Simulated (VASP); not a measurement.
Set up this calculation in VASP 6.6.1, as the native input.

- Task: single point
- Functional: PBE
- Potentials or basis: VASP PAW PBE potentials, release 64 (N, Ga_d, P)
- Cutoff: 520 eV
- k mesh: 6 × 6 × 6
- Occupations: fermi-dirac, width 0.02 eV
- Spin: no spin polarisation
- Dipole correction: no
- Further INCAR settings: ALGO = Normal; EDIFF = 1e-07; NBANDS = 46

The structure of Ga4P3N lies in POSCAR:

```
Ga4P3N
1.0
    5.2691457365      0.0000000000      0.0000000000
    0.0000000000      5.2691457365      0.0000000000
    0.0000000000      0.0000000000      5.2691457365
N Ga P
1 4 3
Direct
    0.0000000000      0.0000000000      0.0000000000
    0.7720065020      0.7720065020      0.7720065020
    0.2279934980      0.2279934980      0.7720065020
    0.2279934980      0.7720065020      0.2279934980
    0.7720065020      0.2279934980      0.2279934980
    0.5000000000      0.5000000000      0.0000000000
    0.5000000000      0.0000000000      0.5000000000
    0.0000000000      0.5000000000      0.5000000000
```

The input as run:

INCAR

```
ALGO = Normal
EDIFF = 1E-7
ENCUT = 520
GGA = PE
ISIF = 2
ISMEAR = -1
LASPH = T
LCHARG = F
LREAL = F
LWAVE = F
NBANDS = 46
NELM = 60
PREC = Accurate
SIGMA = 0.02
```

KPOINTS

```
k-points
0
Gamma
  6 6 6
```

Potentials or basis: VASP PAW PBE potentials, release 64 (N, Ga_d, P).

Launch:

```bash
$ cat potpaw_PBE.64/N/POTCAR potpaw_PBE.64/Ga_d/POTCAR potpaw_PBE.64/P/POTCAR > POTCAR
$ mpirun -np 1 vasp_std > vasp.out
```

Results of the run:

```
Pressure               : 0.0 GPa
Largest force          : 0.026 eV/Å
Band gap on the k mesh : zero (bands 36 and 37 overlap by 0.13 eV)
```

Caveat: semilocal functionals underestimate gaps, and a narrow one can read as zero.

It took 3.5 min on 1 thread of Intel(R) Xeon(R) Platinum 8559C (Emerald Rapids), on a shared host, peak memory 0.29 GiB.
